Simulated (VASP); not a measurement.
Wanted: the native input for a VASP 6.6.1 run.

| Item | Value |
| --- | --- |
| Task | electric field gradients |
| Functional | PBEsol |
| Potentials or basis | VASP PAW PBE potentials, release 64 (Nb_sv) |
| Cutoff | 400 eV |
| k mesh | 13 × 13 × 13 |
| Occupations | fermi-dirac, width 0.08 eV |
| Spin | no spin polarisation |
| Dipole correction | no |
| Further INCAR settings | ALGO = Normal; EDIFF = 1e-08; NBANDS = 12 |

The structure of Nb lies in POSCAR:

```
Nb
1.0
   -0.0634500000      2.0832750000      2.0832750000
    2.0832750000     -0.0634500000      2.0832750000
    2.0832750000      2.0832750000     -0.0634500000
Nb
1
Direct
    0.0000000000      0.0000000000      0.0000000000
```

This cell differs from its parent crystal: equal xy, yz and zx shear strains of -3 %.

The input as run:

INCAR

```
  PREC = Accurate
  ENCUT = 400
  EDIFF = 1E-8
  ISMEAR = -1
  SIGMA = 0.08
  LREAL = F
  LASPH = T
  NELM = 120
  ALGO = Normal
  ISIF = 2
  LWAVE = F
  LCHARG = F
  GGA = PS
  LEFG = T
  NBANDS = 12
  GGA_COMPAT = F
```

KPOINTS

```
Automatic mesh
0
Gamma
  13 13 13
```

Potentials or basis: VASP PAW PBE potentials, release 64 (Nb_sv).

Command:

```bash
$ cat potpaw_PBE.64/Nb_sv/POTCAR > POTCAR
$ mpirun -np 1 vasp_std > vasp.out
```

Results of the run:

```json
{
  "Pressure": "-7.7 GPa",
  "Band gap on the k mesh": "zero (an odd number of electrons rules out a gap without spin polarisation)",
  "Largest electric field gradient by atom": "Nb +8.4 V/Å²"
}
```

Caveat: the cell differs from its parent crystal (equal xy, yz and zx shear strains of -3 %); the cell stands under tension; without QUAD_EFG the Cq values of the log hold for a quadrupole moment of 1 mb, not for the nuclei; the PAW data sets were made with another functional, which shifts forces and pressure a little.

It took 30 s on 1 thread of Intel Xeon 8481C (shared host), peak memory 0.15 GiB.
